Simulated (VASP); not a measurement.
# WO (F-43m) in VASP: further runs, part 3 of 3

VASP 6.6.1.

**4. Single point, PBE+U, collinear spin, antiferromagnetic start**

INCAR

```
ALGO = Normal ; EDIFF = 1E-6
ENCUT = 520 ; GGA = PE
ISIF = 2 ; ISMEAR = 0
ISPIN = 2 ; LASPH = True
LCHARG = False ; LDAU = True
LDAUJ = 0 0 ; LDAUL = 2 -1
LDAUPRINT = 1 ; LDAUTYPE = 2
LDAUU = 6.2 0 ; LMAXMIX = 4
LORBIT = 11 ; LREAL = False
LWAVE = False ; MAGMOM = 1 -1 0 0
NBANDS = 32 ; NELM = 150
PREC = Accurate ; SIGMA = 0.02
```

KPOINTS

```
k-points
0
Gamma
  10 10 5
```

POSCAR

```
WO
1.0
    0.0000000000      2.2399212660      2.2399212660
    2.2399212660      0.0000000000      2.2399212660
    4.4798425319      4.4798425319      0.0000000000
W O
2 2
Direct
    0.0000000000      1.0000000000      1.0000000000
    0.0000000000      1.0000000000      0.5000000000
    0.2500000000      0.2500000000      0.1250000000
    0.2500000000      0.2500000000      0.6250000000
```

Potentials or basis: VASP PAW PBE potentials, release 64 (W_sv, O).

Launch:

```
$ cat potpaw_PBE.64/W_sv/POTCAR potpaw_PBE.64/O/POTCAR > POTCAR
$ mpirun -np 1 vasp_std > vasp.out
```

OUTCAR:

```text
EDIFF = 1E-6
   ENCUT = 520
   GGA = PE
   ISIF = 2
   ISMEAR = 0
   ISPIN = 2
   LASPH = True
   LORBIT = 11
   LREAL = False
   NELM = 150
   PREC = Accurate

 ion  position               nearest neighbor table
   1  0.000  0.000  0.000-   4 1.94   3 1.94   3 1.94   3 1.94   2 3.17   2 3.17   2 3.17   2 3.17
                             2 3.17   2 3.17
   2  0.000  0.000  0.500-   3 1.94   4 1.94   4 1.94   4 1.94   1 3.17   1 3.17   1 3.17   1 3.17
                             1 3.17   1 3.17
   3  0.250  0.250  0.125-   2 1.94   1 1.94   1 1.94   1 1.94
   4  0.250  0.250  0.625-   1 1.94   2 1.94   2 1.94   2 1.94

  LATTYP: Found a trigonal (rhomboedric) cell.
 ALAT       =     5.4866641656
 COS(alpha) =     0.8333333333

  Lattice vectors:

 A1 = (   4.4798425319,   2.2399212659,  -2.2399212660)
 A2 = (   2.2399212659,   2.2399212659,  -4.4798425320)
 A3 = (   2.2399212659,   4.4798425319,  -2.2399212660)

Analysis of symmetry for initial positions (statically):
=====================================================================
 Subroutine PRICEL returns following result:

  LATTYP: Found a face centered cubic cell.
 ALAT       =     4.4798425320
[... 12 lines left out ...]
 Subroutine GETGRP returns: Found  6 space group operations
 (whereof  6 operations were pure point group operations)
 out of a pool of 12 trial point group operations.

The static configuration has the point symmetry C_3v.

Analysis of symmetry for dynamics (positions and initial velocities):
=====================================================================
 Subroutine PRICEL returns following result:

  LATTYP: Found a face centered cubic cell.
 ALAT       =     4.4798425320
[... 12 lines left out ...]
 Subroutine GETGRP returns: Found  6 space group operations
 (whereof  6 operations were pure point group operations)
 out of a pool of 12 trial point group operations.

The dynamic configuration has the point symmetry C_3v.

Analysis of structural, dynamic, and magnetic symmetry:
=====================================================================
 Subroutine PRICEL returns following result:

  LATTYP: Found a face centered cubic cell.
 ALAT       =     4.4798425320
[... 12 lines left out ...]
 Subroutine GETGRP returns: Found  6 space group operations
 (whereof  6 operations were pure point group operations)
 out of a pool of 12 trial point group operations.

The overall configuration has the point symmetry C_3v.

 Subroutine INISYM returns: Found  6 space group operations
 (whereof  6 operations are pure point group operations),
[... 187 lines left out ...]
  o =  0.3200  v = -0.8165 -0.4082  0.0024 -0.4083  0.0000  0.0000  0.0000  0.0000  0.0000  0.0000      0.0000  0.0000  0.0000  0.0000  0.0000  0.0000  0.0000  0.0000  0.0000  0.0000
  o =  0.3200  v =  0.0000  0.7071 -0.0000 -0.7071  0.0024  0.0000  0.0000  0.0000  0.0000  0.0000      0.0000  0.0000  0.0000  0.0000  0.0000  0.0000  0.0000  0.0000  0.0000  0.0000
  o =  0.7863  v =  0.0000 -0.0017 -0.0000  0.0017  1.0000  0.0000  0.0000  0.0000  0.0000  0.0000      0.0000  0.0000  0.0000  0.0000  0.0000  0.0000  0.0000  0.0000  0.0000  0.0000
  o =  0.7863  v = -0.0020 -0.0010 -1.0000 -0.0010 -0.0000  0.0000  0.0000  0.0000  0.0000  0.0000      0.0000  0.0000  0.0000  0.0000  0.0000  0.0000  0.0000  0.0000  0.0000  0.0000

atom =   2  type =  1  l = 2

 onsite density matrix

spin component  1

  0.2584 -0.0049  0.0000 -0.0049 -0.0000
 -0.0049  0.2584  0.0000  0.0049 -0.0000
  0.0000  0.0000  0.0623  0.0000  0.0000
 -0.0049  0.0049  0.0000  0.2584  0.0000
 -0.0000 -0.0000  0.0000  0.0000  0.0623

spin component  2

  0.3186  0.0014  0.0009  0.0014 -0.0000
  0.0014  0.3186  0.0005 -0.0014 -0.0008
  0.0009  0.0005  0.7863  0.0005  0.0000
  0.0014 -0.0014  0.0005  0.3186  0.0008
 -0.0000 -0.0008  0.0000  0.0008  0.7863

 occupancies and eigenvectors

  o =  0.0623  v =  0.0000  0.0000 -0.0001 -0.0000  1.0000  0.0000  0.0000  0.0000  0.0000  0.0000      0.0000  0.0000  0.0000  0.0000  0.0000  0.0000  0.0000  0.0000  0.0000  0.0000
  o =  0.0623  v =  0.0000  0.0000 -1.0000  0.0000 -0.0001  0.0000  0.0000  0.0000  0.0000  0.0000      0.0000  0.0000  0.0000  0.0000  0.0000  0.0000  0.0000  0.0000  0.0000  0.0000
  o =  0.2534  v =  0.8165  0.4082  0.0001  0.4083  0.0000  0.0000  0.0000  0.0000  0.0000  0.0000      0.0000  0.0000  0.0000  0.0000  0.0000  0.0000  0.0000  0.0000  0.0000  0.0000
  o =  0.2534  v =  0.0000  0.7071  0.0000 -0.7071 -0.0001  0.0000  0.0000  0.0000  0.0000  0.0000      0.0000  0.0000  0.0000  0.0000  0.0000  0.0000  0.0000  0.0000  0.0000  0.0000
  o =  0.2683  v = -0.5774  0.5774 -0.0000  0.5774 -0.0000  0.0000  0.0000  0.0000  0.0000  0.0000      0.0000  0.0000  0.0000  0.0000  0.0000  0.0000  0.0000  0.0000  0.0000  0.0000
  o =  0.3158  v =  0.0000  0.0000  0.0000  0.0000  0.0000 -0.5774  0.5774 -0.0000  0.5774  0.0000      0.0000  0.0000  0.0000  0.0000  0.0000  0.0000  0.0000  0.0000  0.0000  0.0000
  o =  0.3200  v =  0.0000  0.0000  0.0000  0.0000  0.0000 -0.8165 -0.4082  0.0024 -0.4082 -0.0000      0.0000  0.0000  0.0000  0.0000  0.0000  0.0000  0.0000  0.0000  0.0000  0.0000
  o =  0.3200  v =  0.0000  0.0000  0.0000  0.0000  0.0000 -0.0000  0.7071  0.0000 -0.7071  0.0024      0.0000  0.0000  0.0000  0.0000  0.0000  0.0000  0.0000  0.0000  0.0000  0.0000
  o =  0.7863  v =  0.0000  0.0000  0.0000  0.0000  0.0000  0.0000  0.0017  0.0000 -0.0017 -1.0000      0.0000  0.0000  0.0000  0.0000  0.0000  0.0000  0.0000  0.0000  0.0000  0.0000
  o =  0.7863  v =  0.0000  0.0000  0.0000  0.0000  0.0000 -0.0020 -0.0010 -1.0000 -0.0010 -0.0000      0.0000  0.0000  0.0000  0.0000  0.0000  0.0000  0.0000  0.0000  0.0000  0.0000

 number of electron      40.0000005 magnetization      -0.0000000

 Free energy of the ion-electron system (eV)
  ---------------------------------------------------
  ext. energy  EPLUGINS =         0.00000000
  ---------------------------------------------------
  free energy    TOTEN  =       -23.30267767 eV

  energy without entropy =      -23.30267767  energy(sigma->0) =      -23.30267767

 E-fermi :  11.5214     XC(G=0): -13.0713

 val. band max:       11.3735266972   @ k =   0.3000   0.3000   0.0000
 cond. band min:      11.9330747254   @ k =  -0.2000   0.2000   0.0000
 fundamental gap:      0.5595480282
 Fermi energy:        11.5213808405

 spin component 1

 k-point     1 :       0.0000    0.0000    0.0000
  band No.  band energies     occupation
      1     -64.4325      1.00000
      2     -63.6505      1.00000
      3     -29.0777      1.00000
      4     -28.7465      1.00000
      5     -28.7465      1.00000
      6     -27.8678      1.00000
[... 1673 lines left out ...]
     31      24.9696      0.00000
     32      25.4160      0.00000

 [... further k-points ...]
[... 5 lines left out ...]
  --------------------------------------------------------------------------------------
  -------------------------------------------------------------------------------------
  Total       23.3624243     23.3624243     23.3624243     -0.1612246      0.1612246      0.1612246
  in kB      832.6648648    832.6648648    832.6648648     -5.7462383      5.7462383      5.7462383
  external PRESSURE =     832.6648648 kB  Pullay stress =       0.0000000 kB

 VOLUME and BASIS-vectors are now :
 -----------------------------------------------------------------------------
  energy-cutoff  :      520.00
  volume of cell :       44.95
      direct lattice vectors                 reciprocal lattice vectors
     0.000000000  2.239921266  2.239921266    -0.223222132  0.223222132  0.223222132
     2.239921266  0.000000000  2.239921266     0.223222132 -0.223222132  0.223222132
     4.479842532  4.479842532  0.000000000     0.111611066  0.111611066 -0.111611066

 POSITION                                       TOTAL-FORCE (eV/Angst)
 -----------------------------------------------------------------------------------
      0.00000      0.00000      0.00000         0.402842      0.402842     -0.402842
      2.23992      2.23992      0.00000         0.402842      0.402842     -0.402842
      1.11996      1.11996      1.11996        -0.402842     -0.402842      0.402842
      3.35988      3.35988      1.11996        -0.402842     -0.402842      0.402842
 -----------------------------------------------------------------------------------
    total drift:                                0.000068      0.000068     -0.000073

  FREE ENERGIE OF THE ION-ELECTRON SYSTEM (eV)
  ---------------------------------------------------
  free  energy   TOTEN  =       -23.3026776684 eV

  energy  without entropy=      -23.3026776684  energy(sigma->0) =      -23.30267767

 total charge

# of ion       s       p       d       tot
------------------------------------------
    1        2.323   6.397   3.373  12.093
    2        2.323   6.397   3.373  12.093
    3        1.585   3.693   0.000   5.277
    4        1.585   3.693   0.000   5.277
--------------------------------------------------
tot          7.816  20.179   6.745  34.740

 magnetization (x)

# of ion       s       p       d       tot
------------------------------------------
    1        0.024   0.025   1.613   1.662
    2       -0.024  -0.025  -1.613  -1.662
    3       -0.000   0.038   0.000   0.038
    4        0.000  -0.038   0.000  -0.038
--------------------------------------------------
tot          0.000   0.000   0.000   0.000
```

OSZICAR:

```text
N       E                     dE             d eps       ncg     rms          rms(c)
DAV:   1     0.449673260263E+03    0.44967E+03   -0.21477E+04  7424   0.143E+03
DAV:   2     0.172965048141E-01   -0.44966E+03   -0.43102E+03  8152   0.451E+02
DAV:   3    -0.272685636167E+02   -0.27286E+02   -0.26862E+02  8432   0.110E+02
DAV:   4    -0.275499020743E+02   -0.28134E+00   -0.28118E+00  8200   0.118E+01
DAV:   5    -0.275520610144E+02   -0.21589E-02   -0.21589E-02  8616   0.106E+00    0.469E+01
DAV:   6    -0.217435918682E+02    0.58085E+01   -0.18779E+01  8112   0.363E+01    0.164E+01
DAV:   7    -0.223675133020E+02   -0.62392E+00   -0.59288E+00  7824   0.989E+00    0.118E+01
DAV:   8    -0.228873511130E+02   -0.51984E+00   -0.91888E+00  8600   0.985E+00    0.453E+00
DAV:   9    -0.232335425366E+02   -0.34619E+00   -0.30297E-01  8136   0.267E+00    0.126E+00
DAV:  10    -0.232864489904E+02   -0.52906E-01   -0.13632E-01  8376   0.181E+00    0.728E-01
DAV:  11    -0.232993228242E+02   -0.12874E-01   -0.23485E-02  8232   0.695E-01    0.249E-01
DAV:  12    -0.233019684718E+02   -0.26456E-02   -0.29929E-03  8048   0.272E-01    0.126E-01
DAV:  13    -0.233024957900E+02   -0.52732E-03   -0.16348E-03  8192   0.189E-01    0.728E-02
DAV:  14    -0.233026536631E+02   -0.15787E-03   -0.18042E-04  8376   0.624E-02    0.242E-02
DAV:  15    -0.233026746418E+02   -0.20979E-04   -0.32046E-05  8536   0.269E-02    0.868E-03
DAV:  16    -0.233026771725E+02   -0.25308E-05   -0.47500E-06  7728   0.104E-02    0.331E-03
DAV:  17    -0.233026776684E+02   -0.49591E-06   -0.57268E-07  4256   0.441E-03
   1 F= -.23302678E+02 E0= -.23302678E+02  d E =-.249185E-27  mag=    -0.0000
```

It took 3.7 min on 1 thread of Intel Xeon 8259CL, shared host; peak memory 0.27 GiB.

Results:

| Quantity | Value |
| --- | --- |
| Free energy | -23.3027 eV |
| Pressure | 83.3 GPa |
| Band gap on the k mesh | 0.56 eV |
| Net moment | 0.00 μB per cell |
| Site moments | W +1.66, -1.66; O +0.04, -0.04 μB |
| Valence electrons inside the program's atomic spheres | W 12.09; O 5.28 |

Levels at points of the mesh, in eV from the valence-band top:
Spin up:
```tsv
k point	band 17	band 18	band 19	band 20	band 21	band 22	band 23	band 24
(0.00, 0.00, 0.00)	-3.14	-2.60	-2.60	-0.58	2.81	2.81	3.28	3.75
(0.50, 0.00, 0.00)	-2.89	-2.04	-1.84	-0.57	2.08	3.03	3.22	3.34
```
Spin down:
```csv
k point,band 16,band 17,band 18,band 19,band 20,band 21,band 22,band 23,band 24,band 25
"(0.00, 0.00, 0.00)",-8.77,-3.14,-2.60,-2.60,-0.58,2.81,2.81,3.28,3.75,3.75
"(0.50, 0.00, 0.00)",-7.39,-2.89,-2.04,-1.84,-0.57,2.08,3.03,3.22,3.34,3.86
```

Eigenvalues of the final occupation matrices:
| site | spin | trace | eigenvalues |
| --- | --- | --- | --- |
| site 1 d | 1 | 2.53 | 0.32 0.32 0.32 0.79 0.79 |
| site 1 d | 2 | 0.90 | 0.06 0.06 0.25 0.25 0.27 |
| site 2 d | 1 | 0.90 | 0.06 0.06 0.25 0.25 0.27 |
| site 2 d | 2 | 2.53 | 0.32 0.32 0.32 0.79 0.79 |

Caveat: spin-orbit coupling is left out, which moves the levels of the heavy elements. A k mesh can miss the band edges.

**5. The runs side by side**

| task | spin | cell | k mesh | cutoff (eV) | gap on the mesh (eV) | pressure (GPa) | moment (μB) |
| --- | --- | --- | --- | --- | --- | --- | --- |
| single point | collinear, ferromagnetic start | a = 3.606 Å, angles 60.0°, 2 atoms | 10 × 10 × 10 | 520 | 0.70 | -19.0 | 2.00 |
| relaxation of cell and atoms | collinear, ferromagnetic start | relaxed from a = 3.412 Å, angles 60.0°, 2 atoms | 10 × 10 × 10 | 600 | 0.67 | -0.1 | 2.00 |
| single point | collinear, antiferromagnetic start | a = 3.168, b = 3.168, c = 6.335 Å, angles 60.0°, 4 atoms | 10 × 10 × 5 | 520 | 0.56 | 83.3 | 0.00 |

Alike in all rows: level PBE+U; potentials or basis VASP PAW PBE potentials, release 64 (W_sv, O); W d U = 6.2 eV; smearing gaussian 0.02 eV.

Caveats: spin-orbit coupling is left out, which moves the levels of the heavy elements.

Total energies depend on the potentials used, so only differences within one code and one set of settings carry meaning.
